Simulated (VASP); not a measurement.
Runs of VASP 6.6.1 on AcAs. The structure is that of space group P6_3/mmc (No. 194), or close to it. The cells are those of the table. 

```tsv
task	level	potentials or basis	cell	k mesh	cutoff (eV)	gap on the mesh (eV)	pressure (GPa)
single point	PBE	VASP PAW PBE potentials, release 64 (Ac, As)	a = 5.072, b = 5.072, c = 7.069 Å, angles 90.0, 90.0, 120.0°, 4 atoms	4 × 4 × 4	520	none	-4.9
relaxation of shape and atoms at fixed volume	PBE	VASP PAW PBE potentials, release 64 (Ac, As)	relaxed from a = 4.484, b = 4.484, c = 7.850 Å, angles 90.0, 90.0, 120.0°, 4 atoms	10 × 10 × 6	600	0.07	-0.1
single point	PBE	VASP PAW PBE potentials, release 64 (Ac, As)	a = 4.478, b = 4.478, c = 7.874 Å, angles 90.0, 90.0, 120.0°, 4 atoms	10 × 10 × 6	520	0.07	-0.1
single point	PBE	VASP PAW PBE potentials, release 64 (Ac, As)	a = 4.476, b = 4.476, c = 7.871 Å, angles 90.0, 90.0, 120.0°, 4 atoms	10 × 10 × 6	520	0.07	(a)
single point	LDA	VASP PAW LDA potentials, release 64 (Ac, As)	a = 4.476, b = 4.476, c = 7.871 Å, angles 90.0, 90.0, 120.0°, 4 atoms	10 × 10 × 6	520	none	-3.4
```

Alike in all rows: no spin polarisation; smearing gaussian 0.05 eV.

Task: Estimate the missing entries.

Result: (a) 0.0.

Caveats: spin-orbit coupling is left out, which moves the levels of the heavy elements; the stress differs along the axes, from -10 to 6 GPa (at least some runs); the cell stands under tension (at least some runs).

A k mesh can miss the band edges, and the runs leave out spin-orbit coupling on Ac, As.

A gap of «none» marks levels without a gap at the run's occupations.

Wall times with 4 atoms in the input: LDA single point, 86 s; PBE single point (3 runs), 36 s to 1.9 min each; PBE cell relaxation, 2.2 min. They ran on one MPI rank of Intel Xeon 6975P-C (Granite Rapids). Launch command: `mpirun -np 1 vasp_std > vasp.out`. Each time covers all that its run computed. The hosts were shared with other jobs.
